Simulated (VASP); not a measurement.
The system is LiFeN.

```
Li Fe N
1.0
     3.10060    0.00000    0.00000
    -1.55030    2.68520    0.00000
     0.00000    0.00000    4.14534
Li Fe N
1 1 1
Direct
  0.33333 0.66667 0.00000
  0.66667 0.33333 0.50000
  0.33333 0.66667 0.50000
```

Program: VASP 6.6.1. Alike in all runs: task single point; potentials or basis VASP PAW PBE potentials, release 64 (Li_sv, Fe, N); spin collinear, ferromagnetic start; cell as given; cutoff (eV) 750.

Order these runs on this cell by their pressure, lowest first.
A. level PBE; k mesh 3 × 3 × 2, shifted; smearing gaussian 0.1 eV
B. level PBEsol; k mesh 6 × 6 × 4; smearing gaussian 0.1 eV
C. level PBE; k mesh 3 × 3 × 1, shifted; smearing gaussian 0.1 eV
D. level PBE+U; U Fe d U = 4.8 eV; k mesh 3 × 3 × 1; smearing methfessel-paxton 0.0094 eV

B (-4.5 GPa), A (-0.9 GPa), C (5.3 GPa), D (16.2 GPa).

Caveats: some runs use coarse meshes; the PAW data sets were made with another functional, which shifts forces and pressure a little (at least some runs); a cell with one magnetic atom can't hold antiferromagnetic order, which such compounds often take (at least some runs).

Wall times with 3 atoms in the input: PBE+U single point, 22 s on one MPI rank of Intel Xeon (Emerald Rapids); PBEsol single point, 55 s on one MPI rank of Intel Xeon (Emerald Rapids); PBE single point (2 runs), 2.3 to 3.5 min each on one MPI rank of Intel Xeon 8481C. This isn't a like-for-like benchmark. The hosts were shared, so the times are rough.
